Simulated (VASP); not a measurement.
# TiAl (P4/mmm) in VASP: further runs, part 2 of 3

VASP 6.6.1. Earlier steps stand in the parts before.

### Step 3. Single point, PBEsol

This run uses another cell than the first one, of 12.67 Å³/atom.

Input file INCAR:

```
SYSTEM = TiAl
ALGO     = Fast           ! electronic algorithm
EDIFF    = 1E-7           ! SCF threshold, eV
ENCUT    = 520            ! plane-wave cutoff, eV
GGA      = PS             ! functional
ISIF     = 2              ! what is computed and relaxed
ISMEAR   = 0              ! smearing method
LASPH    = .True.         ! aspherical terms in the spheres
LCHARG   = .False.        ! write CHGCAR
LREAL    = .False.        ! projectors in reciprocal space
LWAVE    = .False.        ! write WAVECAR
NBANDS   = 14             ! bands
NELM     = 80             ! most SCF steps
PREC     = Accurate       ! precision mode
SIGMA    = 0.1            ! smearing width, eV
```

Input file KPOINTS:

```
k-points
0
Gamma
  16 16 12
  0 0 0
```

Input file POSCAR:

```
TiAl
1.0
    2.6053545651      0.0000000000      0.0000000000
    0.0000000000      2.6053545651      0.0000000000
    0.0000000000      0.0000000000      3.7319674878
Ti Al
1 1
Direct
    0.5000000000      0.5000000000      0.5000000000
    0.0000000000      0.0000000000      0.0000000000
```

Potentials or basis: VASP PAW PBE potentials, release 64 (Ti_sv, Al).

Run with:

```bash
$ cat potpaw_PBE.64/Ti_sv/POTCAR potpaw_PBE.64/Al/POTCAR > POTCAR
$ mpirun -np 1 vasp_std > vasp.out
```

OUTCAR:

```text
SYSTEM = TiAl
   EDIFF = 1E-7
   ENCUT = 520
   GGA = PS
   ISIF = 2
   ISMEAR = 0
   LASPH = .True.
   LREAL = .False.
   NELM = 80
   PREC = Accurate

 ion  position               nearest neighbor table
   1  0.500  0.500  0.500-   2 2.62   2 2.62   2 2.62   2 2.62   2 2.62   2 2.62   2 2.62   2 2.62

   2  0.000  0.000  0.000-   1 2.62   1 2.62   1 2.62   1 2.62   1 2.62   1 2.62   1 2.62   1 2.62

  LATTYP: Found a simple tetragonal cell.
 ALAT       =     2.6053545651
 C/A-ratio  =     1.4324221117

  Lattice vectors:

 A1 = (   2.6053545651,   0.0000000000,   0.0000000000)
 A2 = (   0.0000000000,   2.6053545651,   0.0000000000)
 A3 = (   0.0000000000,   0.0000000000,   3.7319674878)

Analysis of symmetry for initial positions (statically):
=====================================================================
 Subroutine PRICEL returns:
 Original cell was already a primitive cell.

 Routine SETGRP: Setting up the symmetry group for a
 simple tetragonal supercell.

 Subroutine GETGRP returns: Found 16 space group operations
 (whereof 16 operations were pure point group operations)
 out of a pool of 16 trial point group operations.

The static configuration has the point symmetry D_4h.

Analysis of symmetry for dynamics (positions and initial velocities):
=====================================================================
 Subroutine PRICEL returns:
 Original cell was already a primitive cell.

 Routine SETGRP: Setting up the symmetry group for a
 simple tetragonal supercell.

 Subroutine GETGRP returns: Found 16 space group operations
 (whereof 16 operations were pure point group operations)
 out of a pool of 16 trial point group operations.

The dynamic configuration has the point symmetry D_4h.

 Subroutine INISYM returns: Found 16 space group operations
 (whereof 16 operations are pure point group operations),
 and found     1 'primitive' translations

----------------------------------------------------------------------------------------

                                     Primitive cell
[... 123 lines left out ...]
 RMM-DIIS sequential band-by-band and
 Gauss-broadening in eV      SIGMA  =   0.10
  energy-cutoff  :      520.00
  volume of cell :       25.33
 maximum number of plane-waves:       700
 NGX is ok and might be reduce to    20

 number of electron      14.9999999 magnetization

 Free energy of the ion-electron system (eV)
  ---------------------------------------------------
  ext. energy  EPLUGINS =         0.00000000
  ---------------------------------------------------
  free energy    TOTEN  =       -12.59885785 eV

  energy without entropy =      -12.59051007  energy(sigma->0) =      -12.59468396

 E-fermi :  11.0353     XC(G=0): -12.2579

 val. band max:       11.0310057508   @ k =   0.4375   0.1250   0.1667
 cond. band min:      11.0382125110   @ k =   0.0625   0.0625   0.0833
 fundamental gap:      0.0072067602
 Fermi energy:        11.0353182935

 k-point     1 :       0.0000    0.0000    0.0000
  band No.  band energies     occupation
      1     -44.8252      2.00000
      2     -21.3703      2.00000
      3     -20.6528      2.00000
      4     -20.6528      2.00000
      5       0.8785      2.00000
      6       8.6037      2.00000
      7       9.7742      2.00000
      8      11.2255      0.00715
      9      13.8673      0.00000
     10      13.8673      0.00000
     11      15.4292      0.00000
     12      19.3344      0.00000
     13      21.2242      0.00000
     14      21.3304      0.00000
[... 377 lines left out ...]
      1     -44.6544      2.00000
      2     -21.6466      2.00000
      3     -21.2146      2.00000
      4     -20.7035      2.00000
      5       6.0871      2.00000
      6       6.6051      2.00000
      7       9.0094      2.00000
      8      11.1187      0.23808
      9      12.4119      0.00000
     10      13.3355      0.00000
     11      16.8981      0.00000
     12      18.3316      0.00000
     13      18.5170      0.00000
     14      21.2528      0.00000

 [... further k-points ...]

------------------------ aborting loop because EDIFF is reached ----------------------------------------

  FORCE on cell =-STRESS in cart. coord.  units (eV):
  Direction    XX          YY          ZZ          XY          YZ          ZX
  --------------------------------------------------------------------------------------
  -------------------------------------------------------------------------------------
  Total        6.3203032      6.3203032      6.3103708      0.0000000      0.0000000      0.0000000
  in kB      399.7394179    399.7394179    399.1112223      0.0000000      0.0000000      0.0000000
  external PRESSURE =     399.5300194 kB  Pullay stress =       0.0000000 kB

 VOLUME and BASIS-vectors are now :
 -----------------------------------------------------------------------------
  energy-cutoff  :      520.00
  volume of cell :       25.33
      direct lattice vectors                 reciprocal lattice vectors
     2.605354565  0.000000000  0.000000000     0.383824917  0.000000000  0.000000000
     0.000000000  2.605354565  0.000000000     0.000000000  0.383824917  0.000000000
     0.000000000  0.000000000  3.731967488     0.000000000  0.000000000  0.267955175

 POSITION                                       TOTAL-FORCE (eV/Angst)
 -----------------------------------------------------------------------------------
      1.30268      1.30268      1.86598         0.000000      0.000000      0.000000
      0.00000      0.00000      0.00000         0.000000      0.000000      0.000000
 -----------------------------------------------------------------------------------
    total drift:                                0.000000      0.000000      0.000000

  FREE ENERGIE OF THE ION-ELECTRON SYSTEM (eV)
  ---------------------------------------------------
  free  energy   TOTEN  =       -12.5988578483 eV

  energy  without entropy=      -12.5905100715  energy(sigma->0) =      -12.59468396
```

stdout:

```text
POSCAR found type information on POSCAR TiAl
 POSCAR found :  2 types and       2 ions
 scaLAPACK will be used
 -----------------------------------------------------------------------------
[... 43 lines left out ...]
WARNING in EDDRMM: call to ZHEGV failed, returncode =   8  4      9
WARNING in EDDRMM: call to ZHEGV failed, returncode =   6  3     13
 num prob  num prob  num prob WARNING in EDDRMM: call to ZHEGV failed, returncode =   6  3      6
 num prob RMM:  26    -0.125988574797E+02   -0.25224E-06   -0.27562E-06  9153   0.726E-03    0.468E-04
WARNING in EDDRMM: call to ZHEGV failed, returncode =   6  3      8
 num prob  num prob RMM:  28    -0.125988577685E+02   -0.12901E-06   -0.12857E-06  6958   0.409E-03    0.126E-04
WARNING in EDDRMM: call to ZHEGV failed, returncode =   6  3     11
```

Wall time 92 s (1 thread of AMD EPYC 9R45 (Zen 5), shared host); peak memory 0.2 GiB.

What came out:

```
Free energy            : -12.5989 eV
Pressure               : 40.0 GPa
Band gap on the k mesh : zero (an odd number of electrons rules out a gap without spin polarisation)
```

Caveat: the cell stands under pressure; the PAW data sets were made with another functional, which shifts forces and pressure a little.

(Continued in part 3 of 3.)

The gap in the log of VASP goes by the Fermi energy; the results here count the filled bands.